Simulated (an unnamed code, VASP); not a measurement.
**Ta2N: VASP beside the unnamed code**

```
Ta N
1.0
     3.06184   -0.14283    0.00000
    -1.65462    2.72305    0.00000
     0.00000    0.00000    5.01072
Ta N
2 1
Direct
  0.66667 0.33333 0.74669
  0.33333 0.66667 0.25331
  0.00000 0.00000 0.00000
```

Change from the starting cell: engineering shear strain xy -0.0933, normal strain along z +0.0467.

Alike in both runs: task single point; functional LDA; k mesh 15 × 15 × 8; occupations gaussian, width 0.15 eV; no spin polarisation.

```csv
,VASP,unnamed code
version,VASP 6.6.1,unnamed code
potentials or method,"VASP PAW LDA potentials, release 64 (Ta_pv, N)","scalar-relativistic, plane waves, PAW"
plane-wave cutoff (eV),520,520
valence electrons in the cell,27,31
```

|  | VASP | unnamed code | unnamed code less VASP |
| --- | --- | --- | --- |
| gap on the k mesh at the Fermi level (eV) | none | none | - |
| pressure (GPa) | -9.6 | -10.9 | -1.34 |
| traceless stress, the component that is largest in VASP (GPa) | 13.18 | 13.06 | -0.118 |
| rms of the force components (eV/Å) | 0.148 | 0.127 | -0.0211 |

The unnamed code warns that its potentials were made for another functional, while VASP's fit it. LDA's correlation is that of Perdew and Zunger in VASP and of Perdew and Wang (1992) in the unnamed code. Atom by atom the forces differ by 0.023 eV/Å (rms over components). A gap of «none» marks a metal or a gap that the smearing closes. VASP's potentials hold 27 valence electrons a cell and the unnamed code's 31, so a difference there can come from the potentials and not from the codes.

Neither program's run includes spin-orbit coupling.

Run times:

|  | VASP | unnamed code |
| --- | --- | --- |
| wall time | not given | 58 s |
| run on | 1 core | 2 threads |
| processor | Intel Xeon Platinum 8488C (Sapphire Rapids) | Arm Neoverse N1 |
| launch command | `mpirun -np 1 vasp_std > vasp.out` | `dft run input.yaml --threads 2 --pin off --max-ram 4096MiB --backend cpu --events-out ev --progress --plain --runs-dir out` |

Each run was timed once on a host shared with other jobs, which can slow it. A time includes anything else that the run computed. The unnamed code was a development build.
